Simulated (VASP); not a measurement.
Input of a VASP 6.6.1 run:

Contents of INCAR:

```
PREC = Accurate
ENCUT = 600
EDIFF = 1E-7
ISMEAR = 0
SIGMA = 0.2
LREAL = F
LASPH = T
NELM = 120
ALGO = Normal
ISIF = 3
LWAVE = F
LCHARG = F
GGA = PE
IBRION = 2
NSW = 36
EDIFFG = -0.08
GGA_COMPAT = F
NELMIN = 4
```

KPOINTS

```
regular mesh
0
Gamma
  3 3 3
```

The input POSCAR:

```
Mg7Se
1.0
   -3.4686161500      3.4686161500      3.6622219400
    3.4686161500     -3.4686161500      3.6622219400
    3.4686161500      3.4686161500     -3.6622219400
Mg Se
7 1
Direct
    0.5000000000      0.5000000000      0.5000000000
    0.0000000000      0.0000000000      0.5000000000
    0.5000000000      0.0000000000      0.0000000000
    0.0000000000      0.5000000000      0.0000000000
    0.5000000000      0.0000000000      0.5000000000
    0.0000000000      0.5000000000      0.5000000000
    0.5000000000      0.5000000000      0.0000000000
    0.0000000000      0.0000000000      0.0000000000
```

Potentials or basis: VASP PAW PBE potentials, release 64 (Mg, Se).

Command:

```bash
$ cat potpaw_PBE.64/Mg/POTCAR potpaw_PBE.64/Se/POTCAR > POTCAR
$ mpirun -np 1 vasp_std > vasp.out
```

Task: Estimate the space group after relaxing (to 0.1 Å).

Result: I4/mmm (No. 139).

Task: Predict the relaxed cell.

Result: a = 6.360 Å, b = 6.360 Å, c = 6.360 Å, α = 120.94°, β = 120.94°, γ = 88.38°.

Step by step:
```csv
step,energy change (eV),largest force (eV/Å),pressure (GPa),volume (Å³)
1,0.0000,0.0000,0.80,176.25
2,-0.0409,0.0000,0.18,179.04
3,-0.1160,0.0000,-1.44,187.43
4,-0.1224,0.0000,-2.10,191.30
5,-0.1391,0.0000,-2.15,191.58
6,-0.1860,0.0000,-2.32,192.36
7,-0.2678,0.0000,-2.62,193.64
8,-0.3371,0.0000,-2.82,195.15
9,-0.4329,0.0000,-1.87,188.68
10,-0.4890,0.0000,-0.43,180.66
11,-0.4902,0.0000,-0.13,179.21
```

Caveat: the k points lie up to 0.41 Å⁻¹ apart in the final cell, too coarse for converged energies and pressures of a metal.

The PBE cell relaxation behind this (8 atoms in its input) took 10 min of wall time on one MPI rank of Intel Xeon (Emerald Rapids). The host was shared, so the time is rough.
